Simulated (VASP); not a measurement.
# SnPHO3 (Cc) in VASP: single point with PBE

Aim: the single point of SnPHO3 with PBE.

All numbers are computed with VASP 6.6.1; they aren't measurements. Logs are shortened: lines on timing, memory, paths and dates and some standing lists are left out, and cuts for length are marked.

## (1) The cell of the first run

The structure is monoclinic, space group Cc (No. 9). The conventional cell has a = 7.158 Å, b = 12.490 Å, c = 4.736 Å, α = 90.00°, β = 120.93°, γ = 90.00°. Sn (site symmetry 1) has 3 O at 2.14 to 2.21 Å within 2.8 Å. Within 1.9 Å of P (site symmetry 1) lie 1 H at 1.40 Å and 3 O at 1.54 to 1.55 Å. Within 2.0 Å of O (site symmetry 1) lie 1 P at 1.54 Å. O (site symmetry 1) has 1 P at 1.55 Å within 2.1 Å. O (site symmetry 1) has 1 P at 1.54 Å within 2.1 Å. H (site symmetry 1) has 1 P at 1.40 Å within 1.9 Å.

## (2) Single point, PBE

Input file INCAR:

```
PREC = Accurate
ENCUT = 520
EDIFF = 1E-6
ISMEAR = -1
SIGMA = 0.1
LREAL = False
LASPH = True
NELM = 80
ALGO = Normal
ISIF = 2
LWAVE = False
LCHARG = True
GGA = PE
LELF = True
LVHAR = True
NBANDS = 50
```

Input file KPOINTS:

```
regular mesh
0
Gamma
  4 4 4
```

Input file POSCAR:

```
SnPHO3
1.0
    4.7234500000      0.0000000000      4.0627290000
    3.5789170000     -6.2450600000      0.0000000000
    2.4343840000      0.0000000000     -4.0627290000
Sn P O H
2 2 6 2
Direct
    0.7560800000      0.2707600000      0.8278100000
    0.0268400000      0.7292400000      0.5985700000
    0.3644400000      0.2783200000      0.2566400000
    0.6427600000      0.7216800000      0.0349600000
    0.5957000000      0.1586000000      0.1785000000
    0.7543000000      0.8414000000      0.8371000000
    0.1453000000      0.4368000000      0.9722000000
    0.5821000000      0.5632000000      0.9090000000
    0.4087000000      0.3864000000      0.4878000000
    0.7951000000      0.6136000000      0.3742000000
    0.2660690000      0.1426950000      0.3794750000
    0.4087640000      0.8573050000      0.0221700000
```

Potentials or basis: VASP PAW PBE potentials, release 64 (Sn_d, P, O, H).

On the command line:

```bash
cat potpaw_PBE.64/Sn_d/POTCAR potpaw_PBE.64/P/POTCAR potpaw_PBE.64/O/POTCAR potpaw_PBE.64/H/POTCAR > POTCAR
mpirun -np 1 vasp_std > vasp.out
```

OUTCAR:

```text
PREC = Accurate
   ENCUT = 520
   EDIFF = 1E-6
   ISMEAR = -1
   LREAL = False
   LASPH = True
   NELM = 80
   ISIF = 2
   GGA = PE

 ion  position               nearest neighbor table
   1  0.756  0.271  0.828-   8 2.14   9 2.18   5 2.21   3 3.30
   2  0.027  0.729  0.599-   7 2.14  10 2.18   6 2.21   4 3.30
   3  0.364  0.278  0.257-  11 1.40   5 1.54   9 1.54   7 1.55   1 3.30
   4  0.643  0.722  0.035-  12 1.40   6 1.54  10 1.54   8 1.55   2 3.30
   5  0.596  0.159  0.178-   3 1.54   1 2.21
   6  0.754  0.841  0.837-   4 1.54   2 2.21
   7  0.145  0.437  0.972-   3 1.55   2 2.14
   8  0.582  0.563  0.909-   4 1.55   1 2.14
   9  0.409  0.386  0.488-   3 1.54   1 2.18
  10  0.795  0.614  0.374-   4 1.54   2 2.18
  11  0.266  0.143  0.379-   3 1.40
  12  0.409  0.857  0.022-   4 1.40

  LATTYP: Found a base centered monoclinic cell.
 ALAT       =     7.1578340000
 B/A-ratio  =     1.7449580418
 C/A-ratio  =     0.6616865428
 COS(beta)  =    -0.5139905810

  Lattice vectors:

 A1 = (  -3.5789170000,  -6.2450600000,   0.0000000000)
 A2 = (  -3.5789170000,   6.2450600000,   0.0000000000)
 A3 = (   2.4343840000,   0.0000000000,  -4.0627290000)

Analysis of symmetry for initial positions (statically):
=====================================================================
 Subroutine PRICEL returns:
 Original cell was already a primitive cell.

 Routine SETGRP: Setting up the symmetry group for a
 base centered monoclinic supercell.

 Subroutine GETGRP returns: Found  2 space group operations
 (whereof  1 operations were pure point group operations)
 out of a pool of  4 trial point group operations.

The static configuration has the point symmetry C_1 .
 The point group associated with its full space group is C_1h.

Analysis of symmetry for dynamics (positions and initial velocities):
=====================================================================
 Subroutine PRICEL returns:
 Original cell was already a primitive cell.

 Routine SETGRP: Setting up the symmetry group for a
 base centered monoclinic supercell.

 Subroutine GETGRP returns: Found  2 space group operations
 (whereof  1 operations were pure point group operations)
 out of a pool of  4 trial point group operations.

The dynamic configuration has the point symmetry C_1 .
 The point group associated with its full space group is C_1h.

 Subroutine INISYM returns: Found  2 space group operations
 (whereof  1 operations are pure point group operations),
 and found     1 'primitive' translations

----------------------------------------------------------------------------------------

                                     Primitive cell

  volume of cell :     181.6085

  direct lattice vectors                    reciprocal lattice vectors
     4.723450000  0.000000000  4.062729000     0.139707068  0.080063282  0.083712364
     3.578917000 -6.245060000  0.000000000     0.000000000 -0.160126564  0.000000000
     2.434384000  0.000000000 -4.062729000     0.139707068  0.080063282 -0.162427607

  length of vectors
     6.230308727  7.197876166  4.736242433     0.181482654  0.160126564  0.228715809

  position of ions in fractional coordinates (direct lattice)
     0.756080000  0.270760000  0.827810000
     0.026840000  0.729240000  0.598570000
     0.364440000  0.278320000  0.256640000
     0.642760000  0.721680000  0.034960000
     0.595700000  0.158600000  0.178500000
     0.754300000  0.841400000  0.837100000
     0.145300000  0.436800000  0.972200000
     0.582100000  0.563200000  0.909000000
     0.408700000  0.386400000  0.487800000
     0.795100000  0.613600000  0.374200000
     0.266069000  0.142695000  0.379475000
     0.408764000  0.857305000  0.022170000

  ion indices of the primitive-cell ions
   primitive index   ion index
                 1           1
                 2           2
                 3           3
                 4           4
                 5           5
                 6           6
                 7           7
                 8           8
                 9           9
                10          10
                11          11
                12          12

----------------------------------------------------------------------------------------

 KPOINTS: regular mesh

Automatic generation of k-mesh.
 Grid dimensions read from file:
 generate k-points for:    4    4    4

 Generating k-lattice:

  Cartesian coordinates                     Fractional coordinates (reciprocal lattice)
     0.034926767  0.020015821  0.020928091     0.250000000  0.000000000  0.000000000
     0.000000000 -0.040031641  0.000000000     0.000000000  0.250000000  0.000000000
     0.034926767  0.020015821 -0.040606902     0.000000000  0.000000000  0.250000000

  Length of vectors
     0.045370664  0.040031641  0.057178952

  Shift w.r.t. Gamma in fractional coordinates (k-lattice)
     0.000000000  0.000000000  0.000000000

 Subroutine IBZKPT returns following result:
 ===========================================

 Found     24 irreducible k-points:

 Following reciprocal coordinates:
            Coordinates               Weight
  0.000000  0.000000  0.000000      1.000000
  0.250000 -0.000000  0.000000      4.000000
  0.500000 -0.000000  0.000000      2.000000
  0.000000  0.250000  0.000000      2.000000
  0.500000  0.250000  0.000000      2.000000
 -0.250000  0.250000  0.000000      4.000000
[... 16 lines left out ...]
  0.500000  0.250000  0.500000      2.000000
  0.500000  0.500000  0.500000      1.000000
   k-points           NKPTS =     24   k-points in BZ     NKDIM =     24   number of bands    NBANDS=     50
   number of dos      NEDOS =    301   number of ions     NIONS =     12
   total plane-waves  NPLWV =  93312
   dimension x,y,z NGX =    48 NGY =   54 NGZ =   36
   dimension x,y,z NGXF=    96 NGYF=  108 NGZF=   72
   ions per type =               2   2   6   2
   NGX,Y,Z   is equivalent  to a cutoff of  12.81, 12.47, 12.64 a.u.
   NGXF,Y,Z  is equivalent  to a cutoff of  25.62, 24.94, 25.27 a.u.
 SYSTEM =  unknown system
   PREC   = accura    normal or accurate (medium, high low for compatibility)
   ISTART =      0    job   : 0-new  1-cont  2-samecut
   ICHARG =      2    charge: 1-file 2-atom 10-const
   ISPIN  =      1    spin polarized calculation?
   LNONCOLLINEAR =      F non collinear calculations
   LSORBIT =      F    spin-orbit coupling
   LASPH  =      T    aspherical Exc in radial PAW
   ENCUT  =  520.0 eV  38.22 Ry    6.18 a.u.  11.58 13.38  8.81*2*pi/ulx,y,z
   NELM   =     80;   NELMIN=  2; NELMDL= -5     # of ELM steps
   EDIFF  = 0.1E-05   stopping-criterion for ELM
   LREAL  =      F    real-space projection
   EDIFFG = 0.1E-04   stopping-criterion for IOM
   NSW    =      0    number of steps for IOM
   IBRION =     -1    ionic relax: 0-MD 1-quasi-New 2-CG
   NFREE  =      0    steps in history (QN), initial steepest desc. (CG)
   ISIF   =      2    stress and relaxation
   ISYM   =      2    0-nonsym 1-usesym 2-fastsym
   POTIM  = 0.5000    time-step for ionic-motion
   TEBEG  =    0.0;   TEEND  =   0.0 temperature during run
   PSTRESS=    0.0 pullay stress
   NELECT =      76.0000    total number of electrons
   NUPDOWN=      -1.0000    fix difference up-down
   EMIN   =  10.00;   EMAX   =-10.00  energy-range for DOS
   EFERMI =   0.00;   METHOD = LEGACY
   ISMEAR =    -1;   SIGMA  =   0.10  broadening in eV -4-tet -1-fermi 0-gaus
   EFERMI_NEDOS =   21; number of points for ismear=-14 and -15
   IALGO  =     38    algorithm
   IMIX   =      4    mixing-type and parameters
     AMIX     =   0.40;   BMIX     =  1.00
     AMIX_MAG =   1.60;   BMIX_MAG =  1.00
  volume/ion in A,a.u.               =      15.13       102.13
  Fermi-wavevector in a.u.,A,eV,Ry     =   1.224524  2.314015 20.401381  1.499459
  Thomas-Fermi vector in A             =   2.359596
   LORBIT       =      0    0 simple, 1 ext, 2 COOP (PROOUT), +10 PAW based schemes
   GGA     = PE    functional components
   LHFCALC =     F    Hartree Fock is set to
   AEXX    =    0.0000 exact exchange contribution
   IVDW    =     0    specifies the selected vdW correction
   LEPSILON=     F    determine dielectric tensor
   LRPA    =     F    only Hartree local field effects (RPA)
 non-spin polarized calculation
  energy-cutoff  :      520.00
  volume of cell :      181.61
 maximum number of plane-waves:      4910
 NGX is ok and might be reduce to    48
   NGX = 23   NGY = 27   NGZ = 17

 number of electron      75.9999995 magnetization

 Free energy of the ion-electron system (eV)
  ---------------------------------------------------
  ext. energy  EPLUGINS =         0.00000000
  ---------------------------------------------------
  free energy    TOTEN  =       -73.16306273 eV

  energy without entropy =      -73.16306271  energy(sigma->0) =      -73.16306272

 E-fermi :   4.0186     XC(G=0):  -8.8372

 val. band max:        2.2621216266   @ k =   0.0000   0.0000   0.0000
 cond. band min:       5.8688118531   @ k =   0.5000  -0.0000   0.5000
 fundamental gap:      3.6066902265
 Fermi energy:         4.0186015654

 k-point     1 :       0.0000    0.0000    0.0000
  band No.  band energies     occupation
      1     -18.4530      2.00000
      2     -18.4112      2.00000
      3     -18.0273      2.00000
      4     -18.0202      2.00000
      5     -17.9843      2.00000
      6     -17.8043      2.00000
[... 42 lines left out ...]
     49      10.9114      0.00000
     50      11.0154      0.00000

 k-point     2 :       0.2500   -0.0000    0.0000
  band No.  band energies     occupation
      1     -18.4477      2.00000
      2     -18.4083      2.00000
      3     -18.0246      2.00000
      4     -18.0106      2.00000
      5     -17.9444      2.00000
      6     -17.8044      2.00000
[... 1158 lines left out ...]
 k-point    24 :       0.5000    0.5000    0.5000
  band No.  band energies     occupation
      1     -18.4982      2.00000
      2     -18.4982      2.00000
      3     -18.0151      2.00000
      4     -18.0151      2.00000
      5     -17.7979      2.00000
      6     -17.7979      2.00000
[... 42 lines left out ...]
     49      11.0456      0.00000
     50      11.0456      0.00000

------------------------ aborting loop because EDIFF is reached ----------------------------------------

  FORCE on cell =-STRESS in cart. coord.  units (eV):
  Direction    XX          YY          ZZ          XY          YZ          ZX
  --------------------------------------------------------------------------------------
  -------------------------------------------------------------------------------------
  Total        1.1439392      2.5201013      1.6944779     -0.0000000      0.0000000     -0.8528700
  in kB       10.0920047     22.2327147     14.9489399     -0.0000000      0.0000000     -7.5241482
  external PRESSURE =      15.7578864 kB  Pullay stress =       0.0000000 kB

 VOLUME and BASIS-vectors are now :
 -----------------------------------------------------------------------------
  energy-cutoff  :      520.00
  volume of cell :      181.61
      direct lattice vectors                 reciprocal lattice vectors
     4.723450000  0.000000000  4.062729000     0.139707068  0.080063282  0.083712364
     3.578917000 -6.245060000  0.000000000     0.000000000 -0.160126564  0.000000000
     2.434384000  0.000000000 -4.062729000     0.139707068  0.080063282 -0.162427607

 POSITION                                       TOTAL-FORCE (eV/Angst)
 -----------------------------------------------------------------------------------
      6.55554     -1.69091     -0.29142         0.068815     -0.066755      0.069806
      4.19382     -4.55415     -2.32278         0.068815      0.066755      0.069806
      3.34226     -1.73813      0.43796        -0.660639     -0.715417      0.261869
      5.70398     -4.50693      2.46933        -0.660639      0.715417      0.261869
      3.81591     -0.99047      1.69497        -0.009732      0.320866     -0.203743
      8.61202     -5.25459     -0.33639        -0.009732     -0.320866     -0.203743
      4.61630     -2.72784     -3.35947         0.187301      0.059243      0.063394
      6.97802     -3.51722     -1.32811         0.187301     -0.059243      0.063394
      4.50086     -2.41309     -0.32136         0.250878     -0.120248     -0.125577
      6.86259     -3.83197      1.71000         0.250878      0.120248     -0.125577
      2.69125     -0.89114     -0.46074         0.163377      0.612263     -0.065748
      5.05297     -5.35392      1.57063         0.163377     -0.612263     -0.065748
 -----------------------------------------------------------------------------------
    total drift:                                0.000079     -0.000047      0.000386

  FREE ENERGIE OF THE ION-ELECTRON SYSTEM (eV)
  ---------------------------------------------------
  free  energy   TOTEN  =       -73.1630627277 eV

  energy  without entropy=      -73.1630627130  energy(sigma->0) =      -73.16306272
```

Wall time 4.2 min (1 thread of Intel Xeon Platinum 8259CL at 2.50GHz (Skylake/Cascade Lake), shared host); peak memory 0.4 GiB.

What came out:

- Free energy: -73.1631 eV
- Pressure: 1.6 GPa
- Largest force: 1.008 eV/Å
- Band gap on the k mesh: 3.61 eV, indirect (least direct gap 3.76 eV)

Forces in eV/Å, atoms in the order of the input:
```
Sn   0.069 -0.067  0.070
Sn   0.069  0.067  0.070
P   -0.661 -0.715  0.262
P   -0.661  0.715  0.262
O   -0.010  0.321 -0.204
O   -0.010 -0.321 -0.204
O    0.187  0.059  0.063
O    0.187 -0.059  0.063
O    0.251 -0.120 -0.126
O    0.251  0.120 -0.126
H    0.163  0.612 -0.066
H    0.163 -0.612 -0.066
```

Levels at points of the mesh, in eV from the valence-band top:
```csv
k point,band 35,band 36,band 37,band 38,band 39,band 40,band 41,band 42
"(0.00, 0.00, 0.00)",-1.67,-1.57,-0.69,0.00,3.76,4.93,4.99,5.26
"(0.50, 0.00, 0.00)",-1.73,-1.54,-0.90,-0.21,4.40,4.66,4.93,5.59
"(0.00, 0.50, 0.00)",-1.60,-1.56,-0.77,-0.58,4.17,4.49,4.98,5.26
"(0.00, 0.00, 0.50)",-1.48,-1.36,-0.80,-0.37,3.83,4.26,5.19,5.32
"(0.50, 0.00, 0.50)",-1.30,-1.30,-0.77,-0.77,3.61,3.61,5.42,5.42
"(0.50, 0.50, 0.50)",-1.26,-1.26,-0.74,-0.74,3.63,3.63,5.14,5.14
```

Caveat: spin-orbit coupling is left out, which moves the levels of the heavy elements; forces of over 1 eV/Å act on the atoms, so gaps and moduli don't describe the material at rest. Expect the measured gap to be larger: semilocal functionals such as PBE lack the derivative discontinuity.
